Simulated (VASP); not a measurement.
Wanted: the native input for a VASP 6.6.1 run.

```yaml
Task: single point
Functional: RPBE
Potentials_or_basis: VASP PAW PBE potentials, release 64 (O, H)
Cutoff: 520 eV
k_mesh: 1 × 1 × 1
Occupations: gaussian, width 0.005 eV
Spin: no spin polarisation
Dipole_correction: no
Further_INCAR_settings: ALGO = Normal; EDIFF = 1e-06; NBANDS = 11; NELMDL = -8
```

The structure of OH2 lies in POSCAR:

```
H2O
1.0
   12.0145847441      0.0000000000      0.0000000000
    0.0000000000     12.5145847441      0.0000000000
    0.0000000000      0.0000000000     13.0145847441
O H
1 2
Direct
    0.5067773200      0.5001991600      0.5299272700
    0.5021062600      0.5685485300      0.4951376300
    0.5034889600      0.4483116600      0.4747005300
```

These files were run (other wordings do the same):

INCAR

```
SYSTEM = H2O
PREC = Accurate
ENCUT = 520
EDIFF = 1E-6
ISMEAR = 0
SIGMA = 0.005
LREAL = .FALSE.
LASPH = .TRUE.
NELM = 120
ALGO = Normal
ISIF = 2
LWAVE = .FALSE.
LCHARG = .FALSE.
GGA = RP
NBANDS = 11
GGA_COMPAT = .FALSE.
NELMDL = -8
```

KPOINTS

```
Automatic mesh
0
G
  1 1 1
  0 0 0
```

Potentials or basis: VASP PAW PBE potentials, release 64 (O, H).

The run is started by

```bash
$ cat potpaw_PBE.64/O/POTCAR potpaw_PBE.64/H/POTCAR > POTCAR
$ mpirun -np 1 vasp_gam > vasp.out
```

Results of the run:

```json
{
 "Largest force": "0.150 eV/Å",
 "Gap between the frontier levels": "6.10 eV"
}
```

Caveat: the PAW data sets were made with another functional, which shifts forces and pressure a little.

It took 2.5 min on 1 thread of Intel Xeon 8481C, with other jobs on the host, peak memory 1.3 GiB.
